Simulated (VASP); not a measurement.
# HfSiO4 (P6/mmm) in VASP: notebook, part 2 of 2

VASP 6.6.1.

## Step 3: Relaxation of cell and atoms, PBE

This run uses another cell than the first one, of 10.45 Å³/atom.

Input file INCAR:

```
PREC = Accurate
ENCUT = 600
EDIFF = 1E-6
ISMEAR = 0
SIGMA = 0.1
LREAL = F
LASPH = T
NELM = 80
ALGO = Normal
ISIF = 3
LWAVE = F
LCHARG = F
GGA = PE
IBRION = 2
NSW = 100
EDIFFG = -0.01
```

Input file KPOINTS:

```
regular mesh
0
Gamma
  12 12 8
```

Input file POSCAR:

```
HfSiO4
1.0
    3.6131631560      0.0000000000      0.0000000000
   -1.8065815780      3.1290910811      0.0000000000
    0.0000000000      0.0000000000      5.5477022456
Hf Si O
1 1 4
Direct
    0.0000000000      0.0000000000      0.5000000000
    0.0000000000      0.0000000000      0.0000000000
    0.6666666667      0.3333333333      0.2736770697
    0.3333333333      0.6666666667      0.7263229303
    0.3333333333      0.6666666667      0.2736770697
    0.6666666667      0.3333333333      0.7263229303
```

Potentials or basis: VASP PAW PBE potentials, release 64 (Hf_pv, Si, O).

The run is started by

```sh
$ cat potpaw_PBE.64/Hf_pv/POTCAR potpaw_PBE.64/Si/POTCAR potpaw_PBE.64/O/POTCAR > POTCAR
$ mpirun -np 1 vasp_std > vasp.out
```

OUTCAR:

```text
PREC = Accurate
   ENCUT = 600
   EDIFF = 1E-6
   ISMEAR = 0
   LREAL = F
   LASPH = T
   NELM = 80
   ISIF = 3
   GGA = PE
   IBRION = 2
   NSW = 100
   EDIFFG = -0.01

 ion  position               nearest neighbor table
   1  0.000  0.000  0.500-   3 2.43   4 2.43   5 2.43   6 2.43   4 2.43   5 2.43   3 2.43   6 2.43
                             3 2.43   6 2.43   4 2.43   5 2.43   2 2.77   2 2.77
   2  0.000  0.000  0.000-   1 2.77   1 2.77
   3  0.667  0.333  0.274-   1 2.43   1 2.43   1 2.43
   4  0.333  0.667  0.726-   1 2.43   1 2.43   1 2.43
   5  0.333  0.667  0.274-   1 2.43   1 2.43   1 2.43
   6  0.667  0.333  0.726-   1 2.43   1 2.43   1 2.43

  LATTYP: Found a hexagonal cell.
 ALAT       =     3.6131631560
 C/A-ratio  =     1.5354142634

  Lattice vectors:

 A1 = (   3.6131631560,   0.0000000000,   0.0000000000)
 A2 = (  -1.8065815780,   3.1290910811,   0.0000000000)
 A3 = (   0.0000000000,   0.0000000000,   5.5477022456)

Analysis of symmetry for initial positions (statically):
=====================================================================
 Subroutine PRICEL returns:
 Original cell was already a primitive cell.

 Routine SETGRP: Setting up the symmetry group for a
 hexagonal supercell.

 Subroutine GETGRP returns: Found 24 space group operations
 (whereof 24 operations were pure point group operations)
 out of a pool of 24 trial point group operations.

The static configuration has the point symmetry D_6h.

Analysis of symmetry for dynamics (positions and initial velocities):
=====================================================================
 Subroutine PRICEL returns:
 Original cell was already a primitive cell.

 Routine SETGRP: Setting up the symmetry group for a
 hexagonal supercell.

 Subroutine GETGRP returns: Found 24 space group operations
 (whereof 24 operations were pure point group operations)
 out of a pool of 24 trial point group operations.

[... 129 lines left out ...]
  volume/ion in A,a.u.               =      10.45        70.54
  Fermi-wavevector in a.u.,A,eV,Ry     =   1.385255  2.617752 26.108646  1.918931
  Thomas-Fermi vector in A             =   2.509682
   LORBIT       =      0    0 simple, 1 ext, 2 COOP (PROOUT), +10 PAW based schemes
   GGA     = PE    functional components
   LHFCALC =     F    Hartree Fock is set to
   AEXX    =    0.0000 exact exchange contribution
   IVDW    =     0    specifies the selected vdW correction
   LEPSILON=     F    determine dielectric tensor
   LRPA    =     F    only Hartree local field effects (RPA)
 conjugate gradient relaxation of ions
 non-spin polarized calculation
 Gauss-broadening in eV      SIGMA  =   0.10
  energy-cutoff  :      600.00
  volume of cell :       62.72
 maximum number of plane-waves:      2110
 NGX is ok and might be reduce to    30
   NGX = 15   NGY = 15   NGZ = 23

--------------------------------------- Ionic step        1  -------------------------------------------

 number of electron      37.9999994 magnetization

 Free energy of the ion-electron system (eV)
  ---------------------------------------------------
  ext. energy  EPLUGINS =         0.00000000
  ---------------------------------------------------
  free energy    TOTEN  =       -38.60684504 eV

  energy without entropy =      -38.59220321  energy(sigma->0) =      -38.59952413

------------------------ aborting loop because EDIFF is reached ----------------------------------------

  FORCE on cell =-STRESS in cart. coord.  units (eV):
  Direction    XX          YY          ZZ          XY          YZ          ZX
  --------------------------------------------------------------------------------------
  -------------------------------------------------------------------------------------
  Total       -0.6605907     -0.6605907     -0.4139455      0.0000000     -0.0000000      0.0000000
  in kB      -16.8742368    -16.8742368    -10.5738903      0.0000000     -0.0000000      0.0000000
  external PRESSURE =     -14.7741213 kB  Pullay stress =       0.0000000 kB
[... 267 lines left out ...]
--------------------------------------- Ionic step        8  -------------------------------------------

 number of electron      37.9999997 magnetization

 Free energy of the ion-electron system (eV)
  ---------------------------------------------------
  ext. energy  EPLUGINS =         0.00000000
  ---------------------------------------------------
  free energy    TOTEN  =       -38.61068741 eV

  energy without entropy =      -38.59618766  energy(sigma->0) =      -38.60343753

 E-fermi :   5.8705     XC(G=0): -11.8815

 val. band max:        5.8662996841   @ k =   0.0000   0.0000   0.0000
 cond. band min:       5.8779007924   @ k =   0.2500   0.1667   0.0000
 fundamental gap:      0.0116011083
 Fermi energy:         5.8704593506

 k-point     1 :       0.0000    0.0000    0.0000
  band No.  band energies     occupation
      1     -25.6318      2.00000
      2     -25.2667      2.00000
      3     -25.2667      2.00000
      4     -14.4299      2.00000
      5     -13.1713      2.00000
      6      -9.7052      2.00000
[... 613 lines left out ...]
     22       9.0774      0.00000
     23       9.8227      0.00000

 [... further k-points ...]
[... 5 lines left out ...]
  --------------------------------------------------------------------------------------
  -------------------------------------------------------------------------------------
  Total        0.0185608      0.0185608      0.0262897      0.0000000      0.0000000      0.0000000
  in kB        0.4766347      0.4766347      0.6751120      0.0000000      0.0000000      0.0000000
  external PRESSURE =       0.5427938 kB  Pullay stress =       0.0000000 kB
[... 21 lines left out ...]
  FREE ENERGIE OF THE ION-ELECTRON SYSTEM (eV)
  ---------------------------------------------------
  free  energy   TOTEN  =       -38.6106874069 eV

  energy  without entropy=      -38.5961876577  energy(sigma->0) =      -38.60343753

 reached required accuracy - stopping structural energy minimisation
```

OSZICAR:

```text
N       E                     dE             d eps       ncg     rms          rms(c)
DAV:   1     0.222536092097E+03    0.22254E+03   -0.23371E+04  4370   0.178E+03
DAV:   2    -0.298007798287E+02   -0.25234E+03   -0.24716E+03  5532   0.368E+02
DAV:   3    -0.452121854538E+02   -0.15411E+02   -0.15092E+02  5538   0.825E+01
[... 64 lines left out ...]
DAV:   2    -0.386107942398E+02    0.39220E-03   -0.30831E-03  5645   0.371E-01    0.114E-01
DAV:   3    -0.386107178675E+02    0.76372E-04   -0.23629E-04  5787   0.898E-02    0.501E-02
DAV:   4    -0.386106888313E+02    0.29036E-04   -0.53178E-05  6057   0.520E-02    0.143E-02
DAV:   5    -0.386106877963E+02    0.10350E-05   -0.49845E-06  5414   0.146E-02    0.955E-03
DAV:   6    -0.386106874069E+02    0.38948E-06   -0.79010E-07  2836   0.609E-03
   8 F= -.38610687E+02 E0= -.38603438E+02  d E =-.269624E-03
```

CONTCAR:

```text
HfSiO4
   1.00000000000000
     3.6015235343062253   -0.0000000000000000   -0.0000000000000000
    -1.8007617671531126    3.1190108730228854   -0.0000000000000000
    -0.0000000000000000    0.0000000000000000    5.5541489095092613
  Hf              Si              O
     1     1     4
Direct
     0.0000000000000000    0.0000000000000000    0.5000000000000000
     0.0000000000000000    0.0000000000000000    0.0000000000000000
     0.6666666667000030    0.3333333332999970    0.2754546895739221
     0.3333333332999970    0.6666666667000030    0.7245453104260778
     0.3333333332999970    0.6666666667000030    0.2754546895739221
     0.6666666667000030    0.3333333332999970    0.7245453104260778

  0.00000000E+00  0.00000000E+00  0.00000000E+00
  0.00000000E+00  0.00000000E+00  0.00000000E+00
  0.00000000E+00  0.00000000E+00  0.00000000E+00
  0.00000000E+00  0.00000000E+00  0.00000000E+00
  0.00000000E+00  0.00000000E+00  0.00000000E+00
  0.00000000E+00  0.00000000E+00  0.00000000E+00
```

Wall time 5.4 min (1 thread of Intel Xeon 6975P-C (Granite Rapids), shared host); peak memory 0.32 GiB.

What came out:

* Free energy: -38.6107 eV
* Relaxed volume: 10.40 Å³/atom
* Relaxed cell: a = 3.602 Å, b = 3.602 Å, c = 5.554 Å, α = 90.00°, β = 90.00°, γ = 120.00°
* Space group after relaxing (to 0.1 Å): P6/mmm (No. 191)
* Energy gained by relaxing: 0.6 meV/atom
* Ionic steps: 8
* Pressure after relaxing: 0.1 GPa
* Largest force after relaxing: 0.004 eV/Å
* Band gap on the k mesh: zero (bands 19 and 20 overlap by 1.66 eV)

Forces on the atoms (eV/Å):
```
Hf   0.000  0.000  0.000
Si   0.000  0.000  0.000
O    0.000  0.000 -0.004
O    0.000  0.000  0.004
O    0.000  0.000 -0.004
O    0.000  0.000  0.004
```

Step by step:
```
step  energy change (eV)  largest force (eV/Å)  pressure (GPa)  volume (Å³)
   1              0.0000                0.1039           -1.48        62.72
   2             -0.0018                0.0050            1.27        61.85
   3             -0.0032                0.0442            0.18        62.20
   4             -0.0032                0.0461            0.12        62.21
   5             -0.0035                0.0220            0.08        62.25
   6             -0.0036                0.0011            0.03        62.29
   7             -0.0038                0.0016            0.04        62.34
   8             -0.0038                0.0040            0.05        62.39
```

Final structure:
```cif
data_structure
_symmetry_space_group_name_H-M 'P 1'
_symmetry_Int_Tables_number 1
_cell_length_a 3.6015
_cell_length_b 3.6015
_cell_length_c 5.5541
_cell_angle_alpha 90.000
_cell_angle_beta 90.000
_cell_angle_gamma 120.000
_cell_volume 62.39
loop_
_atom_site_label
_atom_site_type_symbol
_atom_site_fract_x
_atom_site_fract_y
_atom_site_fract_z
_atom_site_occupancy
Hf1 Hf 0.00000 0.00000 0.50000 1
Si1 Si 0.00000 0.00000 0.00000 1
O1 O 0.66667 0.33333 0.27545 1
O2 O 0.33333 0.66667 0.72455 1
O3 O 0.33333 0.66667 0.27545 1
O4 O 0.66667 0.33333 0.72455 1
```

Levels at points of the mesh, in eV from the Fermi level:
```
           k point  band 15  band 16  band 17  band 18  band 19  band 20  band 21  band 22  band 23
(0.00, 0.00, 0.00)    -2.35    -2.35    -2.09    -1.53    -1.53     0.00     1.71     2.50     4.08
(0.50, 0.00, 0.00)    -1.69    -0.94    -0.91    -0.81    -0.40     0.68     2.84     3.18     3.35
(0.00, 0.00, 0.50)    -2.72    -1.62    -1.01    -1.01    -0.59    -0.55    -0.32     4.34     4.34
(0.50, 0.00, 0.50)    -2.31    -1.04    -0.75    -0.71    -0.34     0.59     0.60     3.61     3.77
```

Caveat: spin-orbit coupling is left out, which moves the levels of the heavy elements.
